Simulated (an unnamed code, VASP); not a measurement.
## MgO in VASP and in the unnamed code

```
Mg O
1.0
     0.00000    2.10207    2.10207
     2.10207    0.00000    2.10207
     2.10207    2.10207    0.00000
Mg O
1 1
Cartesian
  0.0000 0.0000 0.0000
  2.1021 2.1021 2.1021
```

Alike in both runs: functional r2SCAN; k mesh 15 × 15 × 15; occupations fermi-dirac, width 0.05 eV; no spin polarisation.

The unnamed code relaxed the structure, and its values are those at the end. VASP's run is a single point on that final structure, the one shown.

|  | VASP | unnamed code |
| --- | --- | --- |
| version | VASP 6.6.1 | unnamed code |
| potentials or method | VASP PAW PBE potentials, release 64 (Mg_sv, O) | PAW with the unnamed code's default frozen-core files, scalar-relativistic |
| plane-wave cutoff (eV) | 920 | 500 |
| valence electrons in the cell | 16 | 16 |

The unnamed code gave:

| Property | Result |
| --- | --- |
| pressure (GPa) | 0.0 |

Problem. Estimate VASP's values.

Solution. Pressure (GPa): 0.5.

VASP's potentials were made for PBE, not for r2SCAN. The functional is the same, so the differences come from potentials, cutoffs and numerics.

Time and hardware:

- unnamed code: 9.4 s of wall time on 1 thread of an Intel Xeon Platinum 8488C (Sapphire Rapids), started by `dft run input.yaml --threads 1 --pin off --max-ram 2048MiB --backend cpu --events-out ev --progress --plain --runs-dir out`.

Each run was timed once on a host shared with other jobs, which can slow it. The unnamed code's time covers its whole relaxation, of 5 steps. The unnamed code was a development build.
